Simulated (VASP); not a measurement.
Wanted: the native input for a VASP 6.6.1 run.

```yaml
Task: single point
Functional: r2SCAN
Potentials_or_basis: VASP PAW PBE potentials, release 64 (Ga_d, N_h)
Cutoff: 1460 eV
k_mesh: 7 × 7 × 4
Occupations: tetrahedron
Spin: no spin polarisation
Dipole_correction: no
Further_INCAR_settings: ALGO = Normal; EDIFF = 1e-06; NBANDS = 26
```

The system is GaN.

```
Ga N
1.0
     3.12155    0.00000    0.00000
    -1.56078    2.70335    0.00000
     0.00000    0.00000    5.08517
Ga N
2 2
Direct
  0.66670 0.33330 0.00000
  0.33340 0.66670 0.50000
  0.66670 0.33330 0.37700
  0.33340 0.66670 0.87700
```

These files were run (other wordings do the same):

POSCAR

```
GaN
1.0
    3.1215510000      0.0000000000      0.0000000000
   -1.5607760000      2.7033470000      0.0000000000
    0.0000000000      0.0000000000      5.0851720000
Ga N
2 2
Direct
    0.6667000000      0.3333000000      0.0000000000
    0.3334000000      0.6667000000      0.5000000000
    0.6667000000      0.3333000000      0.3770000000
    0.3334000000      0.6667000000      0.8770000000
```

INCAR.step1

```
ALGO = Normal
EDIFF = 1E-5
ENCUT = 1460
GGA = PE
GGA_COMPAT = F
ISMEAR = -5
LASPH = T
LCHARG = F
LREAL = F
LWAVE = T
NBANDS = 26
NELM = 120
PREC = Accurate
SIGMA = 0.1
```

INCAR.step2

```
ALGO = Normal
EDIFF = 1E-6
ENCUT = 1460
GGA_COMPAT = F
ISIF = 2
ISMEAR = -5
ISTART = 1
LASPH = T
LCHARG = T
LELF = T
LMIXTAU = T
LREAL = F
LVHAR = T
LWAVE = F
METAGGA = R2SCAN
NBANDS = 26
NELM = 120
PREC = Accurate
SIGMA = 0.1
```

KPOINTS

```
k-points
0
Gamma
  7 7 4
```

Potentials or basis: VASP PAW PBE potentials, release 64 (Ga_d, N_h).

Run with:

```console
$ cat potpaw_PBE.64/Ga_d/POTCAR potpaw_PBE.64/N_h/POTCAR > POTCAR
$ cp INCAR.step1 INCAR
$ mpirun -np 1 vasp_std > vasp.out
$ cp INCAR.step2 INCAR
$ mpirun -np 1 vasp_std > vasp.out
```

Results of the run:

```yaml
Pressure: 14.2 GPa
Largest_force: 0.033 eV/Å
Band_gap_on_the_k_mesh: 2.75 eV
```

Caveat: the cell stands under pressure; the PAW data sets were made with another functional, which shifts forces and pressure a little.

Run time: 16 min on 1 thread of AMD EPYC 7R43 64-Core Processor (Zen 3), on a shared host, peak memory 0.45 GiB.
